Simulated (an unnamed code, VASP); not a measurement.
# InSe2 in VASP and in the unnamed code

Contents of INCAR:

```
SYSTEM = InSe2
PREC = Accurate
ENCUT = 500
EDIFF = 1E-6
ISMEAR = 0
SIGMA = 0.15
LREAL = .False.
LASPH = .True.
NELM = 120
ALGO = Normal
ISIF = 2
LWAVE = .False.
LCHARG = .False.
GGA = PE
NBANDS = 34
GGA_COMPAT = .False.
```

KPOINTS

```
regular mesh
0
Gamma
  12 12 6
  0 0 0
```

The input POSCAR:

```
InSe2
1.0
    3.7077838629      0.0000000000      0.0000000000
    0.0000000000      3.7077838629      0.0000000000
    0.0000000000      0.0000000000     10.3536156587
In Se
2 4
Direct
    0.0000000000      0.5000000000      0.7035891433
    0.5000000000      0.0000000000      0.2964108567
    0.0000000000      0.5000000000      0.3657763741
    0.5000000000      0.0000000000      0.6342236259
    0.0000000000      0.0000000000      0.0000000000
    0.5000000000      0.5000000000      0.0000000000
```

Input for the unnamed code:

```yaml
crystal:
  lattice:
    - [3.7077838629, 0.0, 0.0]
    - [0.0, 3.7077838629, 0.0]
    - [0.0, 0.0, 10.3536156587]
  atoms:
    - { symbol: In, position: [0.0, 0.5, 0.7035891433] }
    - { symbol: In, position: [0.5, 0.0, 0.2964108567] }
    - { symbol: Se, position: [0.0, 0.5, 0.3657763741] }
    - { symbol: Se, position: [0.5, 0.0, 0.6342236259] }
    - { symbol: Se, position: [0.0, 0.0, 0.0] }
    - { symbol: Se, position: [0.5, 0.5, 0.0] }
basis:
  ecutwfc: 420
kpoints:
  mp_grid: { grid: [12, 12, 6] }
hamiltonian:
  xc: pbe
  pseudopotentials: { kind: paw, paw: { folder: soft_1 } }
scf:
  occupations: { method: gaussian, width: 0.15 }
output:
  forces: true
  stress: true
  eigenvalues: true
  write_density: true
  write_potential: true
  elf: true
  volumetric_format: npy
```

Alike in both runs: task single point; functional PBE; k mesh 12 × 12 × 6; occupations gaussian, width 0.15 eV; no spin polarisation.

|  | VASP | unnamed code |
| --- | --- | --- |
| version | VASP 6.6.1 | unnamed code |
| potentials or method | VASP PAW PBE potentials, release 64 (In_d, Se) | scalar-relativistic, plane waves, PAW |
| plane-wave cutoff (eV) | 500 | 420 |
| valence electrons in the cell | 50 | 90 |

VASP gave:

```
gap on the k mesh at the Fermi level (eV)                     : none
pressure (GPa)                                                : 6.6
traceless stress, the component that is largest in VASP (GPa) : -7.71
rms of the force components (eV/Å)                            : 0.165
```

**Question.** What did the unnamed code give for the same quantities?

**Answer.** gap on the k mesh at the Fermi level (eV): none; pressure (GPa): 6.5; traceless stress, the component that is largest in VASP (GPa): -7.65; rms of the force components (eV/Å): 0.164.

Atom by atom the forces differ by 0.001 eV/Å (rms over components). A gap of «none» marks a metal or a gap that the smearing closes. VASP's potentials hold 50 valence electrons a cell and the unnamed code's 90, so a difference there can come from the potentials and not from the codes.

Cost of the runs:

- unnamed code: 9.4 s of wall time on 4 threads of an Intel Xeon 6975P-C (Granite Rapids), started by `dft run input.yaml --threads 4 --pin off --max-ram 8192MiB --backend cpu --events-out ev --progress --plain --runs-dir out`.

Each run was timed once on a shared host, so it is rough. A run may also have computed things that aren't shown. The unnamed code was a development build. These times show the scale of the cost.
